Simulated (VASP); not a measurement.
# InGa3N4 (P3m1) in VASP: notebook

The runs below take InGa3N4 through single point, with PBEsol.

All numbers are computed with VASP 6.6.1; they aren't measurements. Logs are shortened: lines on timing, memory, paths and dates and some standing lists are left out, and cuts for length are marked.

### Step 1. The cell of the first run

The structure is trigonal, space group P3m1 (No. 156). The conventional cell has a = 3.306 Å, b = 3.306 Å, c = 10.825 Å, α = 90.00°, β = 90.00°, γ = 120.00°. In (site symmetry 3m) has 4 N at 2.10 to 2.20 Å within 2.8 Å. Within 2.6 Å of Ga (site symmetry 3m) lie 4 N at 1.94 to 2.01 Å. Ga (site symmetry 3m) has 4 N at 1.97 to 2.01 Å within 2.6 Å. Ga (site symmetry 3m) has 4 N at 1.97 to 2.01 Å within 2.6 Å. N (site symmetry 3m) has 1 Ga at 1.94 Å and 3 In at 2.10 Å within 2.6 Å. N (site symmetry 3m) has 4 Ga at 1.97 to 2.01 Å within 2.6 Å. Within 2.6 Å of N (site symmetry 3m) lie 4 Ga at 1.97 to 2.01 Å. N (site symmetry 3m) has 3 Ga at 2.01 Å and 1 In at 2.20 Å within 2.7 Å.

### Step 2. Single point, PBEsol

File INCAR:

```
  ALGO = Normal
  EDIFF = 1E-6
  ENCUT = 600
  GGA = PS
  GGA_COMPAT = False
  ISIF = 2
  ISMEAR = 0
  LASPH = True
  LCHARG = False
  LREAL = False
  LWAVE = False
  NBANDS = 46
  NELM = 120
  PREC = Accurate
  SIGMA = 0.1
```

File KPOINTS:

```
k-points
0
Gamma
  6 6 2
```

File POSCAR:

```
InGa3N4
1.0
    3.3056061984      0.0000000000      0.0000000000
   -1.6528030992      2.8627389427      0.0000000000
    0.0000000000      0.0000000000     10.8251640000
In Ga N
1 3 4
Direct
    0.0000000000      0.0000000000      0.9985340000
    0.6666666700      0.3333333300      0.2594910000
    0.6666666700      0.3333333300      0.7380090000
    0.0000000000      0.0000000000      0.4982240000
    0.6666666700      0.3333333300      0.0799630000
    0.6666666700      0.3333333300      0.5559650000
    0.0000000000      0.0000000000      0.3164360000
    0.0000000000      0.0000000000      0.7951790000
```

Potentials or basis: VASP PAW PBE potentials, release 64 (In_d, Ga_d, N).

The run is started by

```bash
cat potpaw_PBE.64/In_d/POTCAR potpaw_PBE.64/Ga_d/POTCAR potpaw_PBE.64/N/POTCAR > POTCAR
mpirun -np 1 vasp_std > vasp.out
```

OUTCAR:

```text
EDIFF = 1E-6
   ENCUT = 600
   GGA = PS
   ISIF = 2
   ISMEAR = 0
   LASPH = True
   LREAL = False
   NELM = 120
   PREC = Accurate

 ion  position               nearest neighbor table
   1  0.000  0.000  0.999-   5 2.10   5 2.10   5 2.10   8 2.20   3 3.41   3 3.41   3 3.41   2 3.41
                             2 3.41   2 3.41
   2  0.667  0.333  0.259-   5 1.94   7 2.01   7 2.01   7 2.01   1 3.41   1 3.41   1 3.41
   3  0.667  0.333  0.738-   6 1.97   8 2.01   8 2.01   8 2.01   1 3.41   1 3.41   1 3.41
   4  0.000  0.000  0.498-   7 1.97   6 2.01   6 2.01   6 2.01
   5  0.667  0.333  0.080-   2 1.94   1 2.10   1 2.10   1 2.10
   6  0.667  0.333  0.556-   3 1.97   4 2.01   4 2.01   4 2.01
   7  0.000  0.000  0.316-   4 1.97   2 2.01   2 2.01   2 2.01
   8  0.000  0.000  0.795-   3 2.01   3 2.01   3 2.01   1 2.20

  LATTYP: Found a hexagonal cell.
 ALAT       =     3.3056061984
 C/A-ratio  =     3.2747893579

  Lattice vectors:

 A1 = (   3.3056061984,   0.0000000000,   0.0000000000)
 A2 = (  -1.6528030992,   2.8627389427,   0.0000000000)
 A3 = (   0.0000000000,   0.0000000000,  10.8251640000)

Analysis of symmetry for initial positions (statically):
=====================================================================
 Subroutine PRICEL returns:
 Original cell was already a primitive cell.

 Routine SETGRP: Setting up the symmetry group for a
 hexagonal supercell.

 Subroutine GETGRP returns: Found  6 space group operations
 (whereof  6 operations were pure point group operations)
 out of a pool of 24 trial point group operations.

The static configuration has the point symmetry C_3v.

Analysis of symmetry for dynamics (positions and initial velocities):
=====================================================================
 Subroutine PRICEL returns:
 Original cell was already a primitive cell.

 Routine SETGRP: Setting up the symmetry group for a
 hexagonal supercell.

 Subroutine GETGRP returns: Found  6 space group operations
 (whereof  6 operations were pure point group operations)
 out of a pool of 24 trial point group operations.

The dynamic configuration has the point symmetry C_3v.

 Subroutine INISYM returns: Found  6 space group operations
 (whereof  6 operations are pure point group operations),
 and found     1 'primitive' translations

----------------------------------------------------------------------------------------

                                     Primitive cell

  volume of cell :     102.4395

  direct lattice vectors                    reciprocal lattice vectors
     3.305606198  0.000000000  0.000000000     0.302516374  0.174657910  0.000000000
    -1.652803099  2.862738943  0.000000000     0.000000000  0.349315820  0.000000000
     0.000000000  0.000000000 10.825164000     0.000000000  0.000000000  0.092377353

  length of vectors
     3.305606198  3.305606198 10.825164000     0.349315820  0.349315820  0.092377353

  position of ions in fractional coordinates (direct lattice)
     0.000000000  0.000000000  0.998534000
     0.666666670  0.333333330  0.259491000
     0.666666670  0.333333330  0.738009000
     0.000000000  0.000000000  0.498224000
     0.666666670  0.333333330  0.079963000
     0.666666670  0.333333330  0.555965000
     0.000000000  0.000000000  0.316436000
     0.000000000  0.000000000  0.795179000

  ion indices of the primitive-cell ions
   primitive index   ion index
                 1           1
                 2           2
                 3           3
                 4           4
                 5           5
                 6           6
                 7           7
                 8           8

----------------------------------------------------------------------------------------

 KPOINTS: k-points

Automatic generation of k-mesh.
 Grid dimensions read from file:
 generate k-points for:    6    6    2

 Generating k-lattice:

  Cartesian coordinates                     Fractional coordinates (reciprocal lattice)
     0.050419396  0.029109652  0.000000000     0.166666667  0.000000000  0.000000000
     0.000000000  0.058219303  0.000000000     0.000000000  0.166666667  0.000000000
     0.000000000  0.000000000  0.046188677     0.000000000  0.000000000  0.500000000

  Length of vectors
     0.058219303  0.058219303  0.046188677

  Shift w.r.t. Gamma in fractional coordinates (k-lattice)
     0.000000000  0.000000000  0.000000000

 Subroutine IBZKPT returns following result:
 ===========================================

 Found     14 irreducible k-points:

 Following reciprocal coordinates:
            Coordinates               Weight
  0.000000  0.000000  0.000000      1.000000
  0.166667 -0.000000  0.000000      6.000000
  0.333333  0.000000  0.000000      6.000000
  0.500000  0.000000  0.000000      3.000000
  0.166667  0.166667  0.000000      6.000000
  0.333333  0.166667  0.000000     12.000000
  0.333333  0.333333  0.000000      2.000000
  0.000000  0.000000  0.500000      1.000000
  0.166667 -0.000000  0.500000      6.000000
  0.333333  0.000000  0.500000      6.000000
  0.500000  0.000000  0.500000      3.000000
  0.166667  0.166667  0.500000      6.000000
  0.333333  0.166667  0.500000     12.000000
  0.333333  0.333333  0.500000      2.000000
   k-points           NKPTS =     14   k-points in BZ     NKDIM =     14   number of bands    NBANDS=     46
   number of dos      NEDOS =    301   number of ions     NIONS =      8
   total plane-waves  NPLWV =  70560
   dimension x,y,z NGX =    28 NGY =   28 NGZ =   90
   dimension x,y,z NGXF=    56 NGYF=   56 NGZF=  180
   ions per type =               1   3   4
   NGX,Y,Z   is equivalent  to a cutoff of  14.08, 14.08, 13.82 a.u.
   NGXF,Y,Z  is equivalent  to a cutoff of  28.16, 28.16, 27.64 a.u.
 SYSTEM =  unknown system
   PREC   = accura    normal or accurate (medium, high low for compatibility)
   ISTART =      0    job   : 0-new  1-cont  2-samecut
   ICHARG =      2    charge: 1-file 2-atom 10-const
   ISPIN  =      1    spin polarized calculation?
   LNONCOLLINEAR =      F non collinear calculations
   LSORBIT =      F    spin-orbit coupling
   LASPH  =      T    aspherical Exc in radial PAW
   ENCUT  =  600.0 eV  44.10 Ry    6.64 a.u.   6.60  6.60 21.62*2*pi/ulx,y,z
   NELM   =    120;   NELMIN=  2; NELMDL= -5     # of ELM steps
   EDIFF  = 0.1E-05   stopping-criterion for ELM
   LREAL  =      F    real-space projection
   EDIFFG = 0.1E-04   stopping-criterion for IOM
   NSW    =      0    number of steps for IOM
   IBRION =     -1    ionic relax: 0-MD 1-quasi-New 2-CG
   NFREE  =      0    steps in history (QN), initial steepest desc. (CG)
   ISIF   =      2    stress and relaxation
   ISYM   =      2    0-nonsym 1-usesym 2-fastsym
   POTIM  = 0.5000    time-step for ionic-motion
   TEBEG  =    0.0;   TEEND  =   0.0 temperature during run
   PSTRESS=    0.0 pullay stress
   NELECT =      72.0000    total number of electrons
   NUPDOWN=      -1.0000    fix difference up-down
   EMIN   =  10.00;   EMAX   =-10.00  energy-range for DOS
   EFERMI =   0.00;   METHOD = LEGACY
   ISMEAR =     0;   SIGMA  =   0.10  broadening in eV -4-tet -1-fermi 0-gaus
   EFERMI_NEDOS =   21; number of points for ismear=-14 and -15
   IALGO  =     38    algorithm
   IMIX   =      4    mixing-type and parameters
     AMIX     =   0.40;   BMIX     =  1.00
     AMIX_MAG =   1.60;   BMIX_MAG =  1.00
  volume/ion in A,a.u.               =      12.80        86.41
  Fermi-wavevector in a.u.,A,eV,Ry     =   1.455559  2.750608 28.826019  2.118653
  Thomas-Fermi vector in A             =   2.572580
   LORBIT       =      0    0 simple, 1 ext, 2 COOP (PROOUT), +10 PAW based schemes
   GGA     = PS    functional components
   LHFCALC =     F    Hartree Fock is set to
   AEXX    =    0.0000 exact exchange contribution
   IVDW    =     0    specifies the selected vdW correction
   LEPSILON=     F    determine dielectric tensor
   LRPA    =     F    only Hartree local field effects (RPA)
 non-spin polarized calculation
 Gauss-broadening in eV      SIGMA  =   0.10
  energy-cutoff  :      600.00
  volume of cell :      102.44
 maximum number of plane-waves:      3451
 NGX is ok and might be reduce to    28
   NGX = 13   NGY = 13   NGZ = 43

 number of electron      72.0000001 magnetization

 Free energy of the ion-electron system (eV)
  ---------------------------------------------------
  ext. energy  EPLUGINS =         0.00000000
  ---------------------------------------------------
  free energy    TOTEN  =       -50.43907734 eV

  energy without entropy =      -50.43907502  energy(sigma->0) =      -50.43907618

 E-fermi :   5.8106     XC(G=0): -11.4686

 val. band max:        5.5370576365   @ k =   0.0000   0.0000   0.0000
 cond. band min:       6.0665848912   @ k =   0.0000   0.0000   0.0000
 fundamental gap:      0.5295272547
 Fermi energy:         5.8105538167

 k-point     1 :       0.0000    0.0000    0.0000
  band No.  band energies     occupation
      1     -10.1414      2.00000
      2      -9.7573      2.00000
      3      -9.6323      2.00000
      4      -9.4733      2.00000
      5      -8.2985      2.00000
      6      -8.2985      2.00000
[... 38 lines left out ...]
     45      14.3297      0.00000
     46      14.8118      0.00000

 k-point     2 :       0.1667   -0.0000    0.0000
  band No.  band energies     occupation
      1      -9.9481      2.00000
      2      -9.6585      2.00000
      3      -9.5696      2.00000
      4      -9.4606      2.00000
      5      -8.2634      2.00000
      6      -8.2599      2.00000
[... 38 lines left out ...]
     45      14.5725      0.00000
     46      14.9255      0.00000

 k-point     3 :       0.3333    0.0000    0.0000
  band No.  band energies     occupation
      1      -9.6646      2.00000
      2      -9.5893      2.00000
      3      -9.4827      2.00000
      4      -9.4043      2.00000
      5      -8.2297      2.00000
      6      -8.2115      2.00000
[... 528 lines left out ...]
     45      13.5519      0.00000
     46      14.0464      0.00000

 k-point    14 :       0.3333    0.3333    0.5000
  band No.  band energies     occupation
      1      -9.6379      2.00000
      2      -9.4604      2.00000
      3      -9.4453      2.00000
      4      -9.3487      2.00000
      5      -8.2421      2.00000
      6      -8.1587      2.00000
[... 38 lines left out ...]
     45      13.0693      0.00000
     46      13.5678      0.00000

------------------------ aborting loop because EDIFF is reached ----------------------------------------

  FORCE on cell =-STRESS in cart. coord.  units (eV):
  Direction    XX          YY          ZZ          XY          YZ          ZX
  --------------------------------------------------------------------------------------
  -------------------------------------------------------------------------------------
  Total       -3.7325370     -3.7325370     -3.6899931     -0.0000000      0.0000000      0.0000000
  in kB      -58.3777508    -58.3777508    -57.7123539     -0.0000000      0.0000000      0.0000000
  external PRESSURE =     -58.1559518 kB  Pullay stress =       0.0000000 kB

 VOLUME and BASIS-vectors are now :
 -----------------------------------------------------------------------------
  energy-cutoff  :      600.00
  volume of cell :      102.44
      direct lattice vectors                 reciprocal lattice vectors
     3.305606198  0.000000000  0.000000000     0.302516374  0.174657910  0.000000000
    -1.652803099  2.862738943  0.000000000     0.000000000  0.349315820  0.000000000
     0.000000000  0.000000000 10.825164000     0.000000000  0.000000000  0.092377353

 POSITION                                       TOTAL-FORCE (eV/Angst)
 -----------------------------------------------------------------------------------
      0.00000      0.00000     10.80929         0.000000      0.000000      0.073580
      1.65280      0.95425      2.80903         0.000000      0.000000     -0.072529
      1.65280      0.95425      7.98907        -0.000000     -0.000000     -0.037277
      0.00000      0.00000      5.39336         0.000000     -0.000000      0.024485
      1.65280      0.95425      0.86561         0.000000     -0.000000     -0.077704
      1.65280      0.95425      6.01841        -0.000000      0.000000      0.005404
      0.00000      0.00000      3.42547         0.000000      0.000000      0.052824
      0.00000      0.00000      8.60794         0.000000      0.000000      0.031218
 -----------------------------------------------------------------------------------
    total drift:                               -0.000027      0.000015      0.000042

  FREE ENERGIE OF THE ION-ELECTRON SYSTEM (eV)
  ---------------------------------------------------
  free  energy   TOTEN  =       -50.4390773363 eV

  energy  without entropy=      -50.4390750212  energy(sigma->0) =      -50.43907618
```

It took 2.2 min on 1 thread of Oxide Virtual Turin-like, shared host; peak memory 0.25 GiB.

What came out:

* Free energy: -50.4391 eV
* Pressure: -5.8 GPa
* Largest force: 0.078 eV/Å
* Band gap on the k mesh: 0.53 eV

Forces on the atoms (eV/Å):
```
In   0.000  0.000  0.074
Ga   0.000  0.000 -0.073
Ga   0.000  0.000 -0.037
Ga   0.000  0.000  0.024
N    0.000  0.000 -0.078
N    0.000  0.000  0.005
N    0.000  0.000  0.053
N    0.000  0.000  0.031
```

Levels at points of the mesh, in eV from the valence-band top:
```csv
k point,band 33,band 34,band 35,band 36,band 37,band 38,band 39,band 40
"(0.00, 0.00, 0.00)",-0.70,-0.42,0.00,0.00,0.53,2.91,3.14,3.33
"(0.50, 0.00, 0.00)",-2.18,-1.97,-1.87,-0.99,3.29,3.56,4.33,4.50
"(0.00, 0.00, 0.50)",-0.62,-0.62,-0.02,-0.02,1.61,2.17,3.09,3.51
"(0.50, 0.00, 0.50)",-1.95,-1.82,-1.63,-1.08,3.21,3.42,4.11,4.60
```

Caveat: the cell stands under tension; semilocal functionals underestimate gaps, and a narrow one can read as zero; the PAW data sets were made with another functional, which shifts forces and pressure a little; spin-orbit coupling is left out, which moves the levels of the heavy elements.

[end of part 1 of 2]
